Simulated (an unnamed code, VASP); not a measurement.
**Ca3Sc: VASP beside the unnamed code**

The input INCAR:

```
  ALGO = Normal
  EDIFF = 1E-7
  EDIFFG = -0.04
  ENCUT = 600
  GGA = PE
  IBRION = 2
  ISIF = 3
  ISMEAR = 0
  LASPH = T
  LCHARG = F
  LREAL = F
  LWAVE = F
  NELM = 100
  NSW = 90
  PREC = Accurate
  SIGMA = 0.1
```

The input KPOINTS:

```
k-points
0
Gamma
  4 4 4
```

Contents of POSCAR:

```
Ca3Sc
1.0
    4.7105251900      0.0000000000      0.0000000000
    0.0000000000      4.7105251900      0.0000000000
    0.0000000000      0.0000000000      4.7105251900
Ca Sc
3 1
Direct
    0.0000000000      0.5000000000      0.5000000000
    0.5000000000      0.0000000000      0.5000000000
    0.5000000000      0.5000000000      0.0000000000
    0.0000000000      0.0000000000      0.0000000000
```

Input for the unnamed code:

```yaml
crystal:
  lattice:
    - [4.71052519, 0.0, 0.0]
    - [0.0, 4.71052519, 0.0]
    - [0.0, 0.0, 4.71052519]
  atoms:
    - { symbol: Ca, position: [0.0, 0.5, 0.5] }
    - { symbol: Ca, position: [0.5, 0.0, 0.5] }
    - { symbol: Ca, position: [0.5, 0.5, 0.0] }
    - { symbol: Sc, position: [0.0, 0.0, 0.0] }
basis:
  ecutwfc: 420
kpoints:
  mp_grid: { grid: [4, 4, 4] }
hamiltonian:
  xc: pbe
scf:
  occupations: { method: gaussian, width: 0.1 }
  lower_state_search: "off"
output:
  forces: true
  stress: true
  eigenvalues: true
relax:
  adjacent_minimum: "off"
  f_tol: 0.04
  max_steps: 70
  cell: { stress_tol: 0.4 }
```

Change from the starting cell: species swapped into the Nd3Al type (Pm-3m, No. 221).

Alike in both runs: task relaxation of cell and atoms; functional PBE; k mesh 4 × 4 × 4; occupations gaussian, width 0.1 eV; no spin polarisation.

|  | VASP | unnamed code |
| --- | --- | --- |
| version | VASP 6.6.1 | unnamed code |
| potentials or method | VASP PAW PBE potentials, release 64 (Ca_sv, Sc_sv), cutoff 600 eV | scalar-relativistic, plane waves, PAW |
| valence electrons in the cell | 41 | 41 |

|  | VASP | unnamed code | unnamed code less VASP |
| --- | --- | --- | --- |
| gap on the k mesh at the Fermi level, each at its own relaxed structure (eV) | none | none | - |
| relaxed volume (Å³/atom) | 36.95 | 36.45 | -0.502 |
| relaxed cell length with the largest relative difference (Å) | 5.287 | 5.263 | -0.0240 |

A gap of «none» marks a metal or a gap that the smearing closes.

Noted on VASP's run: the volume moved by over 15 %.

Run times:

- unnamed code: 8.1 s of wall time on 1 thread of an Intel Xeon Platinum 8488C (Sapphire Rapids), started by `dft run input.yaml --threads 1 --pin off --max-ram 2048MiB --backend cpu --events-out ev --progress --plain --runs-dir out`.

Each run was timed once on a host shared with other jobs, which can slow it. The unnamed code's time covers its whole relaxation, of 5 steps. The unnamed code was a development build. These times show the scale of the cost.
